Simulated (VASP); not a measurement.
# Ge (Pm-3m) in VASP: a series of runs, part 2 of 2

VASP 6.6.1.

### Step 4. Electric field gradients, PBE

This run uses another cell than the first one, of 19.95 Å³/atom, 1.042 times its volume.

Contents of INCAR:

```
SYSTEM = Ge
PREC = Accurate
ENCUT = 520
EDIFF = 1E-8
ISMEAR = -1
SIGMA = 0.05
LREAL = .False.
LASPH = .True.
NELM = 80
ALGO = Normal
ISIF = 2
LWAVE = .False.
LCHARG = .False.
GGA = PE
LEFG = .True.
NBANDS = 13
```

Contents of KPOINTS:

```
Automatic mesh
0
Gamma
  13 13 13
  0 0 0
```

Contents of POSCAR:

```
Ge
1.0
    2.7120739314      0.0000000000      0.0000000000
    0.0000000000      2.7120739314      0.0000000000
    0.0000000000      0.0000000000      2.7120739314
Ge
1
Direct
    0.0000000000      0.0000000000      0.0000000000
```

Potentials or basis: VASP PAW PBE potentials, release 64 (Ge_d).

Launch:

```console
cat potpaw_PBE.64/Ge_d/POTCAR > POTCAR
mpirun -np 1 vasp_std > vasp.out
```

OUTCAR:

```text
SYSTEM = Ge
   PREC = Accurate
   ENCUT = 520
   EDIFF = 1E-8
   ISMEAR = -1
   LREAL = .False.
   LASPH = .True.
   NELM = 80
   ISIF = 2
   GGA = PE

 ion  position               nearest neighbor table
   1  0.000  0.000  0.000-

  LATTYP: Found a simple cubic cell.
 ALAT       =     2.7120739314

  Lattice vectors:

 A1 = (   2.7120739314,   0.0000000000,   0.0000000000)
 A2 = (   0.0000000000,   2.7120739314,   0.0000000000)
 A3 = (   0.0000000000,   0.0000000000,   2.7120739314)

Analysis of symmetry for initial positions (statically):
=====================================================================
 Subroutine PRICEL returns:
 Original cell was already a primitive cell.

 Routine SETGRP: Setting up the symmetry group for a
 simple cubic supercell.

 Subroutine GETGRP returns: Found 48 space group operations
 (whereof 48 operations were pure point group operations)
 out of a pool of 48 trial point group operations.

[... 561 lines left out ...]

 VOLUME and BASIS-vectors are now :
 -----------------------------------------------------------------------------
  energy-cutoff  :      520.00
  volume of cell :       19.95
      direct lattice vectors                 reciprocal lattice vectors
     2.712073931  0.000000000  0.000000000     0.368721512  0.000000000  0.000000000
     0.000000000  2.712073931  0.000000000     0.000000000  0.368721512  0.000000000
     0.000000000  0.000000000  2.712073931     0.000000000  0.000000000  0.368721512

 POSITION                                       TOTAL-FORCE (eV/Angst)
 -----------------------------------------------------------------------------------
      0.00000      0.00000      0.00000         0.000000      0.000000      0.000000
 -----------------------------------------------------------------------------------
    total drift:                                0.000000      0.000000      0.000000

  FREE ENERGIE OF THE ION-ELECTRON SYSTEM (eV)
  ---------------------------------------------------
  free  energy   TOTEN  =        -4.2801174608 eV

  energy  without entropy=       -4.2756544132  energy(sigma->0) =       -4.27788594

 Electric field gradients (V/A^2)
---------------------------------------------------------------------
 ion       V_xx      V_yy      V_zz      V_xy      V_xz      V_yz
---------------------------------------------------------------------
   1      -0.000    -0.000    -0.000     0.000    -0.000     0.000
---------------------------------------------------------------------

 Electric field gradients after diagonalization (V/A^2)
 (convention: |V_zz| > |V_xx| > |V_yy|)
----------------------------------------------------------------------
 ion       V_xx      V_yy      V_zz     asymmetry (V_yy - V_xx)/ V_zz
----------------------------------------------------------------------
   1      -0.000    -0.000    -0.000      -0.763
----------------------------------------------------------------------

           NMR quadrupolar parameters

 Cq : quadrupolar parameter    Cq=e*Q*V_zz/h
 eta: asymmetry parameters     (V_yy - V_xx)/ V_zz
 Q  : nuclear electric quadrupole moment in mb (millibarn)
----------------------------------------------------------------------
 ion       Cq(MHz)       eta       Q (mb)
----------------------------------------------------------------------
   1      -0.000      -0.763       1.000
----------------------------------------------------------------------
```

Run time: 26 s. Hardware: 1 thread of Intel Xeon 6975P-C, shared host; peak memory 0.14 GiB.

Results:

- Free energy: -4.2801 eV
- Pressure: 0.0 GPa
- Band gap on the k mesh: zero (band 7 reaches 12.48 eV, above the bottom of band 8 at 3.65 eV)

Caveat: without QUAD_EFG the Cq values of the log hold for a quadrupole moment of 1 mb, not for the nuclei.

### Step 5. Electric field gradients, PBE (volume scaled by 1.04)

Contents of INCAR:

```
SYSTEM = Ge
PREC     = Accurate       ! precision mode
ENCUT    = 520            ! plane-wave cutoff, eV
EDIFF    = 1E-8           ! SCF threshold, eV
ISMEAR   = -1             ! smearing method
SIGMA    = 0.05           ! smearing width, eV
LREAL    = .False.        ! projectors in reciprocal space
LASPH    = .True.         ! aspherical terms in the spheres
NELM     = 100            ! most SCF steps
ALGO     = Normal         ! electronic algorithm
ISIF     = 2              ! what is computed and relaxed
LWAVE    = .False.        ! write WAVECAR
LCHARG   = .False.        ! write CHGCAR
GGA      = PE             ! functional
LEFG     = .True.       
NBANDS   = 13             ! bands
```

KPOINTS is that of step 4.

Contents of POSCAR:

```
Ge
1.0
    2.7477632075      0.0000000000      0.0000000000
    0.0000000000      2.7477632075      0.0000000000
    0.0000000000      0.0000000000      2.7477632075
Ge
1
Direct
    0.0000000000      0.0000000000      0.0000000000
```

Potentials or basis: VASP PAW PBE potentials, release 64 (Ge_d).

Launch:

```console
cat potpaw_PBE.64/Ge_d/POTCAR > POTCAR
mpirun -np 1 vasp_std > vasp.out
```

OUTCAR:

```text
SYSTEM = Ge
   PREC = Accurate
   ENCUT = 520
   EDIFF = 1E-8
   ISMEAR = -1
   LREAL = .False.
   LASPH = .True.
   NELM = 100
   ISIF = 2
   GGA = PE

 ion  position               nearest neighbor table
   1  0.000  0.000  0.000-

  LATTYP: Found a simple cubic cell.
 ALAT       =     2.7477632075

  Lattice vectors:

 A1 = (   2.7477632075,   0.0000000000,   0.0000000000)
 A2 = (   0.0000000000,   2.7477632075,   0.0000000000)
 A3 = (   0.0000000000,   0.0000000000,   2.7477632075)

[... 587 lines left out ...]
    total drift:                                0.000000      0.000000      0.000000

  FREE ENERGIE OF THE ION-ELECTRON SYSTEM (eV)
  ---------------------------------------------------
  free  energy   TOTEN  =        -4.2742847712 eV

  energy  without entropy=       -4.2699771800  energy(sigma->0) =       -4.27213098

 Electric field gradients (V/A^2)
---------------------------------------------------------------------
 ion       V_xx      V_yy      V_zz      V_xy      V_xz      V_yz
---------------------------------------------------------------------
   1      -0.000     0.000    -0.000     0.000     0.000     0.000
---------------------------------------------------------------------

 Electric field gradients after diagonalization (V/A^2)
 (convention: |V_zz| > |V_xx| > |V_yy|)
----------------------------------------------------------------------
 ion       V_xx      V_yy      V_zz     asymmetry (V_yy - V_xx)/ V_zz
----------------------------------------------------------------------
   1      -0.000     0.000    -0.000      -0.401
----------------------------------------------------------------------

           NMR quadrupolar parameters

 Cq : quadrupolar parameter    Cq=e*Q*V_zz/h
 eta: asymmetry parameters     (V_yy - V_xx)/ V_zz
 Q  : nuclear electric quadrupole moment in mb (millibarn)
----------------------------------------------------------------------
 ion       Cq(MHz)       eta       Q (mb)
----------------------------------------------------------------------
   1      -0.000      -0.401       1.000
----------------------------------------------------------------------
```

OSZICAR:

```text
N       E                     dE             d eps       ncg     rms          rms(c)
DAV:   1     0.639967349771E+02    0.63997E+02   -0.71587E+03  2340   0.289E+03
DAV:   2     0.178102542731E+01   -0.62216E+02   -0.59440E+02  2329   0.418E+02
DAV:   3    -0.418126300852E+01   -0.59623E+01   -0.59321E+01  2429   0.741E+01
DAV:   4    -0.427577718045E+01   -0.94514E-01   -0.94493E-01  2549   0.101E+01
DAV:   5    -0.427683573697E+01   -0.10586E-02   -0.10585E-02  2504   0.119E+00    0.128E+00
DAV:   6    -0.427420140467E+01    0.26343E-02   -0.59884E-03  2694   0.169E+00    0.736E-01
DAV:   7    -0.427426771526E+01   -0.66311E-04   -0.44386E-03  2664   0.121E+00    0.766E-02
DAV:   8    -0.427428782081E+01   -0.20106E-04   -0.70942E-04  2609   0.598E-01    0.311E-02
DAV:   9    -0.427428499141E+01    0.28294E-05   -0.28116E-05  2709   0.109E-01    0.519E-03
DAV:  10    -0.427428500344E+01   -0.12029E-07   -0.85425E-07  2369   0.105E-02    0.122E-03
DAV:  11    -0.427428477633E+01    0.22711E-06   -0.13558E-07  2604   0.377E-03    0.160E-04
DAV:  12    -0.427428477116E+01    0.51664E-08   -0.15084E-09  1767   0.689E-04
   1 F= -.42742848E+01 E0= -.42721310E+01  d E =-.430759E-02
```

stdout:

```text
POSCAR found type information on POSCAR Ge
 POSCAR found :  1 types and       1 ions
 scaLAPACK will be used
 LDA part: xc-table for (Slater+PW92), standard interpolation
 POSCAR, INCAR and KPOINTS ok, starting setup
 FFT: planning ... GRIDC
 FFT: planning ... GRID_SOFT
 FFT: planning ... GRID
 WAVECAR not read
 entering main loop
ion   1
```

Wall time 28 s (1 thread of Intel Xeon 6975P-C, shared host); peak memory 0.13 GiB.

Results:

* Free energy: -4.2743 eV
* Pressure: -2.4 GPa
* Band gap on the k mesh: zero (band 7 reaches 11.87 eV, above the bottom of band 8 at 3.34 eV)

Levels at points of the mesh, in eV from the Fermi level:
```csv
k point,band 3,band 4,band 5,band 6,band 7,band 8,band 9,band 10,band 11,band 12
"(0.00, 0.00, 0.00)",-24.48,-24.48,-24.48,-12.47,6.31,6.31,6.31,9.81,9.81,11.96
```

Caveat: the cell differs from its parent crystal (volume scaled by 1.04); without QUAD_EFG the Cq values of the log hold for a quadrupole moment of 1 mb, not for the nuclei.

### Step 6. Summary

```csv
cell,gap on the mesh (eV),pressure (GPa)
"a = 2.675 Å, 1 atom",none,3.0
"a = 2.712 Å, 1 atom",none,0.0
"a = 2.748 Å, 1 atom",none,-2.4
```

Alike in all rows: task electric field gradients; level PBE; potentials or basis VASP PAW PBE potentials, release 64 (Ge_d); no spin polarisation; k mesh 13 × 13 × 13; cutoff (eV) 520; smearing fermi-dirac 0.05 eV.

Absolute energies hang on the potentials; compare differences alone.
